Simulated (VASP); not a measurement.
# Pt4Au in VASP: further runs

The runs below take Pt4Au through relaxation of the atoms, with PBE.

Program: VASP 6.6.1. These are calculated values, not measurements. Logs are shortened: lines on timing, memory, paths and dates and some standing lists are left out, and cuts for length are marked.

**1. The cell of the first run**

The cell holds a slab with vacuum, 5 atoms: a = 2.807 Å, b = 2.807 Å, c = 25.876 Å, α = 90.00°, β = 90.00°, γ = 120.00°.

**2. Relaxation of the atoms, PBE**

The input, INCAR:

```
SYSTEM = Pt4Au
PREC = Accurate ; ENCUT = 520
EDIFF = 1E-7 ; ISMEAR = 0
SIGMA = 0.1 ; LREAL = .False.
LASPH = .True. ; NELM = 80
ALGO = Normal ; ISIF = 2
LWAVE = .False. ; LCHARG = .False.
LDIPOL = .True. ; IDIPOL = 3
DIPOL = 0.5 0.5 0.504 ; GGA = PE
IBRION = 2 ; NSW = 90
EDIFFG = -0.03
```

The input, KPOINTS:

```
Automatic mesh
0
Gamma
  12 12 1
  0 0 0
```

The input, POSCAR:

```
Pt4Au
1.0
    2.8072945010      0.0000000000      0.0000000000
   -1.4036472505      2.4311883537      0.0000000000
    0.0000000000      0.0000000000     25.8764390851
Pt Au
4 1
Selective dynamics
Direct
    0.6666666667      0.3333333333      0.3284841462  F F F
    0.3333333333      0.6666666667      0.4170645863  F F F
    0.0000000000      0.0000000000      0.5045487018  T T T
    0.6666666667      0.3333333333      0.5934196580  T T T
    0.0000000000      0.0000000000      0.6784390841  T T T
```

Potentials or basis: VASP PAW PBE potentials, release 64 (Pt, Au).

On the command line:

```
cat potpaw_PBE.64/Pt/POTCAR potpaw_PBE.64/Au/POTCAR > POTCAR
mpirun -np 1 vasp_std > vasp.out
```

OUTCAR:

```text
SYSTEM = Pt4Au
   PREC = Accurate
   ENCUT = 520
   EDIFF = 1E-7
   ISMEAR = 0
   LREAL = .False.
   LASPH = .True.
   NELM = 80
   ISIF = 2
   GGA = PE
   IBRION = 2
   NSW = 90
   EDIFFG = -0.03

 ion  position               nearest neighbor table
   1  0.667  0.333  0.328-   2 2.81   2 2.81   2 2.81
   2  0.333  0.667  0.417-   3 2.78   3 2.78   3 2.78   1 2.81   1 2.81   1 2.81
   3  0.000  0.000  0.505-   2 2.78   2 2.78   2 2.78   4 2.81   4 2.81   4 2.81
   4  0.667  0.333  0.593-   5 2.73   5 2.73   5 2.73   3 2.81   3 2.81   3 2.81
   5  0.000  0.000  0.678-   4 2.73   4 2.73   4 2.73

  LATTYP: Found a hexagonal cell.
 ALAT       =     2.8072945010
 C/A-ratio  =     9.2175719633

  Lattice vectors:

 A1 = (   2.8072945010,   0.0000000000,   0.0000000000)
 A2 = (  -1.4036472505,   2.4311883537,   0.0000000000)
 A3 = (   0.0000000000,   0.0000000000,  25.8764390851)

Analysis of symmetry for initial positions (statically):
=====================================================================
 Subroutine PRICEL returns:
 Original cell was already a primitive cell.

 Routine SETGRP: Setting up the symmetry group for a
 hexagonal supercell.

 Subroutine GETGRP returns: Found  6 space group operations
 (whereof  6 operations were pure point group operations)
 out of a pool of 24 trial point group operations.

The static configuration has the point symmetry C_3v.

Analysis of symmetry for dynamics (positions and initial velocities):
=====================================================================
 Subroutine PRICEL returns:
 Original cell was already a primitive cell.

 Routine SETGRP: Setting up the symmetry group for a
 hexagonal supercell.

 Subroutine GETGRP returns: Found  6 space group operations
 (whereof  6 operations were pure point group operations)
 out of a pool of 24 trial point group operations.

The dynamic configuration has the point symmetry C_3v.

Analysis of constrained symmetry for selective dynamics:
=====================================================================
 Subroutine PRICEL returns:
 Original cell was already a primitive cell.

 Routine SETGRP: Setting up the symmetry group for a
 hexagonal supercell.

 Subroutine GETGRP returns: Found  6 space group operations
[... 128 lines left out ...]
   GGA     = PE    functional components
   LHFCALC =     F    Hartree Fock is set to
   AEXX    =    0.0000 exact exchange contribution
   IVDW    =     0    specifies the selected vdW correction
   LEPSILON=     F    determine dielectric tensor
   LRPA    =     F    only Hartree local field effects (RPA)
 conjugate gradient relaxation of ions
 non-spin polarized calculation
 Gauss-broadening in eV      SIGMA  =   0.10
  energy-cutoff  :      520.00
  volume of cell :      176.61
 maximum number of plane-waves:      4800
 NGX is ok and might be reduce to    24

--------------------------------------- Ionic step        1  -------------------------------------------

 number of electron      50.9999995 magnetization

 Free energy of the ion-electron system (eV)
  ---------------------------------------------------
  ext. energy  EPLUGINS =         0.00000000
  ---------------------------------------------------
  free energy    TOTEN  =       -26.41466752 eV

  energy without entropy =      -26.36689719  energy(sigma->0) =      -26.39078236

------------------------ aborting loop because EDIFF is reached ----------------------------------------

  FORCE on cell =-STRESS in cart. coord.  units (eV):
  Direction    XX          YY          ZZ          XY          YZ          ZX
  --------------------------------------------------------------------------------------
  -------------------------------------------------------------------------------------
  Total       -0.4772692     -0.4772692      4.1560838      0.0000000      0.0000000      0.0000000
  in kB       -4.3297512     -4.3297512     37.7036839      0.0000000      0.0000000      0.0000000
  external PRESSURE =       9.6813938 kB  Pullay stress =       0.0000000 kB
[... 98 lines left out ...]
  FREE ENERGIE OF THE ION-ELECTRON SYSTEM (eV)
  ---------------------------------------------------
  free  energy   TOTEN  =       -26.5644704305 eV

  energy  without entropy=      -26.5157288153  energy(sigma->0) =      -26.54009962

 dipolmoment           0.000000      0.000000      0.003104 electrons x Angstroem

[... ionic steps 4 to 13 ...]

--------------------------------------- Ionic step       14  -------------------------------------------

 number of electron      50.9999993 magnetization

------------------------ aborting loop because EDIFF is reached ----------------------------------------
[... 73 lines left out ...]
--------------------------------------- Ionic step       16  -------------------------------------------

 number of electron      50.9999993 magnetization

 dipolmoment           0.000000      0.000000     -0.013771 electrons x Angstroem

 Free energy of the ion-electron system (eV)
  ---------------------------------------------------
  ext. energy  EPLUGINS =         0.00000000
  ---------------------------------------------------
  free energy    TOTEN  =       -26.61288196 eV

  energy without entropy =      -26.56561805  energy(sigma->0) =      -26.58925000

 E-fermi :   1.5416     XC(G=0):  -6.5949

 val. band max:        1.5389849054   @ k =   0.2500   0.0833   0.0000
 cond. band min:       1.5509440633   @ k =   0.3333   0.0833   0.0000
 fundamental gap:      0.0119591579
 Fermi energy:         1.5415947437

 k-point     1 :       0.0000    0.0000    0.0000
  band No.  band energies     occupation
      1      -7.8157      2.00000
      2      -6.8471      2.00000
      3      -5.9784      2.00000
      4      -5.3463      2.00000
      5      -5.2213      2.00000
      6      -2.5373      2.00000
[... 616 lines left out ...]
     29       6.5981      0.00000
     30       6.7391      0.00000

------------------------ aborting loop because EDIFF is reached ----------------------------------------

 vacuum level on the upper side and lower side of the slab       (xc-potential included)        -0.189         0.168

  FORCE on cell =-STRESS in cart. coord.  units (eV):
  Direction    XX          YY          ZZ          XY          YZ          ZX
  --------------------------------------------------------------------------------------
  -------------------------------------------------------------------------------------
  Total       -3.0278723     -3.0278723      0.0168542      0.0000000     -0.0000000     -0.0000000
  in kB      -27.4686327    -27.4686327      0.1528997      0.0000000     -0.0000000     -0.0000000
  external PRESSURE =     -18.2614553 kB  Pullay stress =       0.0000000 kB
[... 20 lines left out ...]
  FREE ENERGIE OF THE ION-ELECTRON SYSTEM (eV)
  ---------------------------------------------------
  free  energy   TOTEN  =       -26.6128819556 eV

  energy  without entropy=      -26.5656180481  energy(sigma->0) =      -26.58925000

 reached required accuracy - stopping structural energy minimisation

 vacuum level on the upper side and lower side of the slab         6.879         7.244
```

CONTCAR:

```text
Pt4Au
   1.00000000000000
     2.8072945009999999    0.0000000000000000    0.0000000000000000
    -1.4036472504999999    2.4311883537000001    0.0000000000000000
     0.0000000000000000    0.0000000000000000   25.8764390850999995
  Pt              Au
     4     1
Selective dynamics
Direct
     0.6666666667000030    0.3333333332999970    0.3284841461999974   F   F   F
     0.3333333332999970    0.6666666667000030    0.4170645863000004   F   F   F
     1.0000000000000000    0.0000000000000000    0.5048953413733857   T   T   T
     0.6666666667000030    0.3333333332999970    0.5942621572659197   T   T   T
     1.0000000000000000    1.0000000000000000    0.6903746764718499   T   T   T

  0.00000000E+00  0.00000000E+00  0.00000000E+00
  0.00000000E+00  0.00000000E+00  0.00000000E+00
  0.00000000E+00  0.00000000E+00  0.00000000E+00
  0.00000000E+00  0.00000000E+00  0.00000000E+00
  0.00000000E+00  0.00000000E+00  0.00000000E+00
```

Run time: 42 min. Hardware: 1 thread of Intel Xeon 8259CL, shared host; peak memory 0.36 GiB.

Results:

```
Free energy               : -26.6129 eV
Energy gained by relaxing : 39.6 meV/atom
Ionic steps               : 16
```

Step by step:
```tsv
step	energy change (eV)	largest force on free atoms (eV/Å)	pressure (GPa)
1	0.0000	1.6971	0.97
2	-0.1449	0.5355	0.12
3	-0.1498	0.6815	0.03
4	-0.1737	0.2355	-0.24
5	-0.1766	0.1926	-0.34
6	-0.1800	0.1470	-0.47
7	-0.1866	0.2187	-0.81
8	-0.1858	0.4235	-1.43
9	-0.1883	0.3245	-1.12
10	-0.1910	0.2628	-1.24
11	-0.1954	0.1367	-1.58
12	-0.1958	0.1821	-1.71
13	-0.1973	0.0965	-1.76
14	-0.1981	0.0360	-1.82
15	-0.1981	0.0362	-1.83
16	-0.1982	0.0150	-1.83
```

Final structure:
```
Pt Au
1.0
     2.80729    0.00000    0.00000
    -1.40365    2.43119    0.00000
     0.00000    0.00000   25.87644
Pt Au
4 1
Direct
  0.66667 0.33333 0.32848
  0.33333 0.66667 0.41706
  0.00000 0.00000 0.50490
  0.66667 0.33333 0.59426
  0.00000 0.00000 0.69037
```

Levels at points of the mesh, in eV from the Fermi level:
| k point | band 23 | band 24 | band 25 | band 26 | band 27 | band 28 |
| --- | --- | --- | --- | --- | --- | --- |
| (0.00, 0.00, 0.00) | -1.49 | -1.19 | -1.19 | -0.56 | -0.56 | -0.39 |
| (0.50, 0.00, 0.00) | 0.24 | 0.39 | 0.54 | 0.89 | 1.48 | 2.42 |

Caveat: the highest band is partly filled, so the run has too few bands; spin-orbit coupling is left out, which moves the levels of the heavy elements.

**3. Relaxation of the atoms, PBE**

The input, INCAR:

```
PREC     = Accurate       # precision mode
ENCUT    = 520            # plane-wave cutoff, eV
EDIFF    = 1E-6           # SCF threshold, eV
ISMEAR   = 0              # smearing method
SIGMA    = 0.1            # smearing width, eV
LREAL    = F              # projectors in reciprocal space
LASPH    = T              # aspherical terms in the spheres
NELM     = 60             # most SCF steps
ALGO     = Normal         # electronic algorithm
ISIF     = 2              # what is computed and relaxed
LWAVE    = F              # write WAVECAR
LCHARG   = F              # write CHGCAR
LDIPOL   = T            
IDIPOL   = 3            
DIPOL    = 0.5 0.5 0.504
GGA      = PE             # functional
IBRION   = 2              # ionic algorithm
NSW      = 90             # ionic steps
EDIFFG   = -0.03          # ionic threshold
```

The input, KPOINTS:

```
Automatic mesh
0
Gamma
  12 12 1
```

Edit POSCAR of step 2 so:

```diff
@@ -13,2 +13,2 @@
     0.6666666667      0.3333333333      0.5934196580  T T T
-    0.0000000000      0.0000000000      0.6784390841  T T T
+    0.3333333333      0.6666666667      0.6784390841  T T T
```

Potentials or basis: VASP PAW PBE potentials, release 64 (Pt, Au).

On the command line:

```
cat potpaw_PBE.64/Pt/POTCAR potpaw_PBE.64/Au/POTCAR > POTCAR
mpirun -np 1 vasp_std > vasp.out
```

It took 28 min on 1 thread of Intel Xeon Platinum 8375C at 2.90GHz (Ice Lake), shared host; peak memory 0.39 GiB.

It converged, with:

| Quantity | Value |
| --- | --- |
| Free energy | -26.6412 eV |
| Energy gained by relaxing | 33.9 meV/atom |
| Ionic steps | 15 |

The path:
| step | energy change (eV) | largest force on free atoms (eV/Å) | pressure (GPa) |
| --- | --- | --- | --- |
| 1 | 0.0000 | 1.5588 | 0.85 |
| 2 | -0.1243 | 0.5019 | 0.08 |
| 3 | -0.1268 | 0.6240 | 0.02 |
| 4 | -0.1474 | 0.2417 | -0.23 |
| 5 | -0.1510 | 0.1858 | -0.36 |
| 6 | -0.1541 | 0.1305 | -0.47 |
| 7 | -0.1586 | 0.2387 | -0.77 |
| 8 | -0.1591 | 0.2954 | -0.88 |
| 9 | -0.1616 | 0.2413 | -1.00 |
| 10 | -0.1664 | 0.1301 | -1.33 |
| 11 | -0.1643 | 0.3022 | -1.94 |
| 12 | -0.1673 | 0.1981 | -1.57 |
| 13 | -0.1690 | 0.0722 | -1.67 |
| 14 | -0.1693 | 0.0329 | -1.73 |
| 15 | -0.1694 | 0.0193 | -1.72 |

Final structure:
```
CELL_PARAMETERS angstrom
2.80729 0.00000 0.00000
-1.40365 2.43119 0.00000
0.00000 0.00000 25.87644
ATOMIC_POSITIONS crystal
Pt 0.66667 0.33333 0.32848
Pt 0.33333 0.66667 0.41706
Pt 0.00000 0.00000 0.50505
Pt 0.66667 0.33333 0.59415
Au 0.33333 0.66667 0.68939
```

Levels at points of the mesh, in eV from the Fermi level:
```tsv
k point	band 22	band 23	band 24	band 25	band 26	band 27	band 28	band 29
(0.00, 0.00, 0.00)	-1.52	-1.52	-1.22	-1.22	-0.56	-0.56	-0.39	-0.05
(0.50, 0.00, 0.00)	0.08	0.23	0.38	0.55	0.61	1.99	2.21	2.81
```

Caveat: the highest band is partly filled, so the run has too few bands; spin-orbit coupling is left out, which moves the levels of the heavy elements.
